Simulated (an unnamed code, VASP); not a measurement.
SiGe in VASP and in the unnamed code

```xyz
4
Lattice="3.8551 0.0000 0.0000 -1.9275 3.3386 0.0000 0.0000 0.0000 6.4906" Properties=species:S:1:pos:R:3 pbc="T T T"
Si    0.0000    2.2257    0.0000
Si    1.9275    1.1129    3.2453
Ge    0.0000    2.2257    2.4275
Ge    1.9275    1.1129    5.6728
```

Change from the starting cell: strained cell.

Alike in both runs: task relaxation of the atoms; functional LDA; k mesh 9 × 9 × 6; occupations gaussian, width 0.02 eV; no spin polarisation.

|  | VASP | unnamed code |
| --- | --- | --- |
| version | VASP 6.6.1 | unnamed code |
| potentials or method | VASP PAW LDA potentials, release 64 (Si, Ge_d) | scalar-relativistic, plane waves, PAW |
| plane-wave cutoff (eV) | 450 | 420 |
| valence electrons in the cell | 36 | 36 |

```tsv
	VASP	unnamed code	unnamed code less VASP
gap on the k mesh at the Fermi level, each at its own relaxed structure (eV)	0.31	0.31	-0.004
```

The unnamed code warns that its potentials were made for another functional, while VASP's fit it. LDA's correlation is that of Perdew and Zunger in VASP and of Perdew and Wang (1992) in the unnamed code. The unnamed code's warnings: stress scf threshold loose.

How long it took:

- unnamed code: 7.2 s of wall time on 4 threads of an Arm Neoverse V2, started by `dft run input.yaml --threads 4 --pin off --max-ram 10240MiB --backend cpu --events-out ev --progress --plain --runs-dir out`.

Each run was timed once on a host shared with other jobs, which can slow it. The unnamed code's time covers its whole relaxation, of 4 steps. The unnamed code was a development build. These times show the scale of the cost.
